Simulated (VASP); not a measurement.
SrO: single point with PBE

Crystal: SrO.

```
Sr O
1.0
     0.00000    2.56980    2.56980
     2.56980    0.00000    2.56980
     2.56980    2.56980    0.00000
Sr O
1 1
Direct
  0.05837 0.94163 0.94163
  0.50000 0.50000 0.50000
```

This cell differs from its parent crystal: atom 1 (Sr) moved by (-0.300, +0.000) A along x and y.

```yaml
Program: VASP 6.6.1
Task: single point
Functional: PBE
Potentials_or_basis: VASP PAW PBE potentials, release 64 (Sr_sv, O)
Cutoff: 600 eV
k_mesh: 8 × 8 × 8
Occupations: gaussian, width 0.05 eV
Spin: no spin polarisation
```

The pressure is 6.2 GPa and the largest force is 1.180 eV/Å. The band gap on the k mesh is 3.37 eV (least direct gap 3.42 eV).

Forces in eV/Å, atoms in the order of the input:
```
Sr   1.180  0.000  0.000
O   -1.180  0.000  0.000
```

Stress tensor (GPa, compression positive):
```
13.51  0.00  0.00
 0.00  2.59  0.00
 0.00  0.00  2.59
```

Levels at points of the mesh, in eV from the valence-band top:
| k point | band 6 | band 7 | band 8 | band 9 | band 10 | band 11 |
| --- | --- | --- | --- | --- | --- | --- |
| (0.00, 0.00, 0.00) | -0.17 | -0.17 | -0.10 | 4.02 | 6.36 | 6.69 |
| (0.50, 0.00, 0.00) | -2.07 | -1.07 | -0.99 | 6.54 | 8.11 | 9.03 |
| (0.50, 0.50, 0.00) | -0.51 | -0.40 | 0.00 | 4.02 | 7.67 | 10.46 |
| (0.00, 0.50, 0.50) | -0.19 | -0.05 | -0.05 | 3.37 | 7.50 | 10.02 |

Run time: 22 s on 1 thread of Intel(R) Xeon(R) Platinum 8488C (Sapphire Rapids) (shared host), peak memory 0.19 GiB.

Caveat: the cell differs from its parent crystal (atom 1 (Sr) moved by (-0.300, +0.000) A along x and y); the stress differs along the axes, from 3 to 14 GPa; forces of over 1 eV/Å act on the atoms, so gaps and moduli don't describe the material at rest. A k mesh can miss the band edges.
